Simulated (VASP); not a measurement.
Crystal: Tl.

```
Tl
1.0
     0.00000    3.24231    3.24231
     3.24231    0.00000    3.24231
     3.24231    3.24231    0.00000
Tl
2
Direct
  0.87500 0.87500 0.87500
  0.12500 0.12500 0.12500
```

This isn't the form of Tl at room conditions, which is hcp.

* Program: VASP 6.6.1
* Task: relaxation of cell and atoms
* Functional: LDA
* Potentials or basis: VASP PAW LDA potentials, release 64 (Tl_d)
* Cutoff: 600 eV
* k mesh: 11 × 11 × 11
* Occupations: fermi-dirac, width 0.05 eV
* Spin: no spin polarisation

At the start: pressure 3.8 GPa; volume 34.09 Å³/atom.

Problem. Where does the relaxation end?

Solution. Over 4 steps the energy falls by 45.4 meV/atom and the volume is 38.30 Å³/atom (+12.4 %); space group Fd-3m (No. 227, to 0.1 Å) before and after.

Step by step:
```tsv
step	energy change (eV)	largest force (eV/Å)	pressure (GPa)	volume (Å³)
1	0.0000	0.0000	3.81	68.17
2	-0.0908	0.0000	0.07	76.48
3	-0.0908	0.0000	-0.04	76.70
4	-0.0908	0.0000	0.01	76.60
```

Final structure:
```
CELL_PARAMETERS angstrom
0.00000 3.37087 3.37087
3.37087 0.00000 3.37087
3.37087 3.37087 0.00000
ATOMIC_POSITIONS crystal
Tl 0.87500 0.87500 0.87500
Tl 0.12500 0.12500 0.12500
```

Cost: the LDA cell relaxation behind this (2 atoms in its input) took 3.2 min of wall time on one MPI rank of Intel Xeon Platinum 8259CL (Skylake/Cascade Lake). Command: `mpirun -np 1 vasp_std > vasp.out`. The host was shared, so the time is rough.
